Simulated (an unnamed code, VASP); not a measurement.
One calculation of Ge, two programs

```
CELL_PARAMETERS angstrom
4.05879 2.34334 3.72627
-4.05879 2.34334 3.72627
0.00000 -4.68669 3.72627
ATOMIC_POSITIONS crystal
Ge 0.74273 0.79899 0.43776
Ge 0.43776 0.74273 0.79899
Ge 0.79899 0.43776 0.74273
Ge 0.56224 0.20101 0.25727
Ge 0.20101 0.25727 0.56224
Ge 0.25727 0.56224 0.20101
Ge 0.15534 0.84466 0.50000
Ge 0.50000 0.15534 0.84466
Ge 0.84466 0.50000 0.15534
```

Alike in both runs: functional PBE; k mesh 6 × 6 × 6; occupations gaussian, width 0.1 eV; no spin polarisation.

The unnamed code relaxed the structure, and its values are those at the end. VASP's run is a single point on that final structure, the one shown.

```csv
,VASP,unnamed code
version,VASP 6.6.1,unnamed code
potentials or method,"VASP PAW PBE potentials, release 64 (Ge_d)","scalar-relativistic, plane waves, PAW"
plane-wave cutoff (eV),520,420
valence electrons in the cell,126,126
```

|  | VASP | unnamed code | unnamed code less VASP |
| --- | --- | --- | --- |
| gap on the k mesh at the Fermi level (eV) | none | none | - |
| pressure (GPa) | 0.0 | 0.0 | -0.03 |
| rms of the force components (eV/Å) | 0.004 | 0.003 | -0.0005 |

A gap of «none» marks a metal or a gap that the smearing closes.

Cost of the runs:

- unnamed code: 282 s of wall time on 1 thread of an Arm Neoverse V1, started by `dft run input.yaml --threads 1 --pin off --max-ram 2560MiB --backend cpu --events-out ev --progress --plain --runs-dir out`.

Each run was timed once on a host shared with other jobs, which can slow it. The unnamed code's time covers its whole relaxation, of 5 steps. The unnamed code was a development build. These times show the scale of the cost.
